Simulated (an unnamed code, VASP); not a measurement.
# Two plane-wave programs on Bi4BN3

```
B Bi N
1.0
     5.16656    0.00000    0.00000
     0.00000    5.16656    0.00000
     0.00000    0.00000    5.16656
B Bi N
1 4 3
Direct
  0.50000 0.50000 0.50000
  0.00000 0.50000 0.50000
  0.50000 0.00000 0.50000
  0.50000 0.50000 0.00000
  0.00000 0.00000 0.00000
  0.50000 0.00000 0.00000
  0.00000 0.50000 0.00000
  0.00000 0.00000 0.50000
```

Alike in both runs: functional PBE; k mesh 2 × 2 × 2; occupations gaussian, width 0.15 eV; no spin polarisation.

The unnamed code relaxed the structure, and its values are those at the end. VASP's run is a single point on that final structure, the one shown.

|  | VASP | unnamed code |
| --- | --- | --- |
| version | VASP 6.6.1 | unnamed code |
| potentials or method | VASP PAW PBE potentials, release 64 (B, Bi_d, N) | scalar-relativistic, plane waves, PAW |
| plane-wave cutoff (eV) | 520 | 420 |
| valence electrons in the cell | 78 | 78 |

|  | VASP | unnamed code | unnamed code less VASP |
| --- | --- | --- | --- |
| gap on the k mesh at the Fermi level (eV) | none | none | - |
| pressure (GPa) | -0.3 | -0.3 | 0.00 |

A gap of «none» marks a metal or a gap that the smearing closes.

The k mesh is coarse, so the values compare programs but aren't converged. Spin-orbit coupling is off throughout.

Time and hardware:

- unnamed code: 9.8 s of wall time on 1 thread of an Intel Xeon Platinum 8375C (Ice Lake), started by `dft run input.yaml --threads 1 --pin off --max-ram 2560MiB --backend cpu --events-out ev --progress --plain --runs-dir out`.

Each run was timed once on a host shared with other jobs, which can slow it. The unnamed code's time covers its whole relaxation, of 5 steps. The unnamed code was a development build. These times show the scale of the cost.
